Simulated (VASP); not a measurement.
Here is a VASP 6.6.1 calculation.

File INCAR:

```
  PREC = Accurate
  ENCUT = 400
  EDIFF = 1E-6
  ISMEAR = -1
  SIGMA = 0.01
  LREAL = Auto
  LASPH = T
  NELM = 120
  ALGO = Normal
  ISIF = 2
  LWAVE = F
  LCHARG = T
  LELF = T
  LVHAR = T
  NBANDS = 84
  NELECT = 126.0
  GGA_COMPAT = F
```

Contents of KPOINTS:

```
Automatic mesh
0
Gamma
  1 1 1
  0.25 0.25 0.25
```

POSCAR

```
Si30Sb
1.0
   -5.4697269700      5.4697269700      5.4697269700
    5.4697269700     -5.4697269700      5.4697269700
    5.4697269700      5.4697269700     -5.4697269700
Si Sb
30 1
Direct
   -0.0074731400     -0.0035975200      0.2471041800
    0.0020988000      0.2548629100      0.0137634200
   -0.0051999000      0.5012770900      0.7535275700
    0.0058423900      0.7513956800      0.5032696700
    0.2481884400      0.0023655900      0.0010646400
    0.2432638800      0.2560088300      0.7418804500
    0.2484692900      0.7475525300      0.2601243200
    0.4973822400      0.0061180600      0.7519677300
    0.4935955500      0.2443645600      0.4980569800
    0.5020397400      0.5012417900      0.2368670900
    0.4884948200      0.7465106100     -0.0128507600
    0.7470682900      0.0001470000      0.4999366100
    0.7557100200      0.2511332300      0.2531376900
    0.7481007500      0.5012618300     -0.0003222100
    0.7505319900      0.7582071700      0.7550453400
   -0.0030953000     -0.0021433100      0.4983987200
    0.0163247100      0.2600076300      0.2746448400
   -0.0004544500      0.5012194700      0.0063843400
   -0.0036561300      0.7514124000      0.7502096000
    0.2439269100     -0.0055351500      0.2496946400
    0.2456505300      0.2521618900     -0.0050128000
    0.2326542200      0.5012950000      0.7278381100
    0.2575666200      0.7424921800      0.5159400200
    0.5003210100      0.0046752500      0.0018219700
    0.4961439600      0.2538496500      0.7505709200
    0.4947646600      0.7503465500      0.2440951200
    0.7506890100      0.0080163900      0.7564321900
    0.7462170900      0.2511260600      0.5000695500
    0.7552049500      0.5012580000      0.2513345000
    0.7435533600      0.7486867600     -0.0019726800
    0.4457853200      0.5013050200      0.4875557300
```

Potentials or basis: VASP PAW LDA potentials, release 64 (Si, Sb).

Launch:

```sh
$ cat potpaw_LDA.64/Si/POTCAR potpaw_LDA.64/Sb/POTCAR > POTCAR
$ mpirun -np 1 vasp_std > vasp.out
```

Estimate the largest force.

0.086 eV/Å.

Forces in eV/Å, atoms in the order of the input:
```
Si   0.000  0.006 -0.004
Si  -0.007 -0.011  0.014
Si  -0.008 -0.007  0.007
Si   0.008 -0.005 -0.008
Si  -0.005 -0.004  0.000
Si  -0.012  0.002 -0.004
Si  -0.010 -0.010  0.007
Si   0.004  0.005  0.000
Si  -0.001  0.007 -0.028
Si   0.002 -0.023  0.000
Si   0.004  0.002  0.016
Si   0.000 -0.004  0.006
Si   0.006 -0.004 -0.008
Si   0.000  0.004 -0.001
Si   0.025  0.004  0.002
Si   0.004 -0.004  0.010
Si  -0.046 -0.049 -0.042
Si   0.007  0.008 -0.006
Si   0.000  0.004  0.006
Si   0.008  0.000  0.009
Si   0.015  0.012 -0.006
Si   0.040  0.063 -0.043
Si   0.041 -0.048  0.049
Si  -0.010 -0.004 -0.005
Si  -0.003 -0.001  0.005
Si   0.005  0.011 -0.017
Si  -0.007  0.001 -0.009
Si  -0.006  0.003  0.000
Si  -0.007 -0.010  0.007
Si  -0.006 -0.002  0.003
Sb  -0.042  0.054  0.037
```

Caveat: the k points lie up to 0.81 Å⁻¹ apart, too coarse for converged energies, forces and pressures; the cell carries a net charge on a neutralising background, which shifts energy and pressure.

Time and hardware: the LDA single point behind this (31 atoms in its input) took 1.7 min of wall time on one MPI rank of Intel Xeon 8481C. The host was shared with other jobs, which can slow a run.
